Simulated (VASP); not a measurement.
## SnSe: single point with r2SCAN

SnSe:

```
Sn Se
1.0
     0.00000    3.33000    3.33000
     3.33000    0.00000    3.33000
     3.33000    3.33000    0.00000
Sn Se
1 1
Direct
  0.00000 0.00000 0.00000
  0.25000 0.25000 0.25000
```

```json
{
  "Program": "VASP 6.6.1",
  "Task": "single point",
  "Functional": "r2SCAN",
  "Potentials or basis": "VASP PAW PBE potentials, release 64 (Sn_d, Se)",
  "Cutoff": "520 eV",
  "k mesh": "6 × 6 × 6",
  "Occupations": "fermi-dirac, width 0.02 eV",
  "Spin": "no spin polarisation"
}
```

The pressure is 1.1 GPa. The band gap on the k mesh is 0.13 eV (least direct gap 0.68 eV).

Levels at points of the mesh, in eV from the valence-band top:
```
           k point  band 8  band 9  band 10  band 11  band 12  band 13
(0.00, 0.00, 0.00)   -2.49   -2.49    -2.49     1.68     1.68     1.68
(0.50, 0.00, 0.00)   -3.04   -3.04    -2.15     2.49     2.49     3.72
(0.50, 0.50, 0.00)   -3.78   -3.78    -0.55     0.13     4.84     4.84
```

It took 48 s on 1 thread of Intel(R) Xeon(R) 6975P-C (Granite Rapids), on a shared host, peak memory 0.21 GiB.

Caveat: the structure was generated, so it needn't be the stable form of SnSe; semilocal functionals underestimate gaps, and a narrow one can read as zero; the PAW data sets were made with another functional, which shifts forces and pressure a little; spin-orbit coupling is left out, which moves the levels of the heavy elements. A k mesh can miss the band edges.
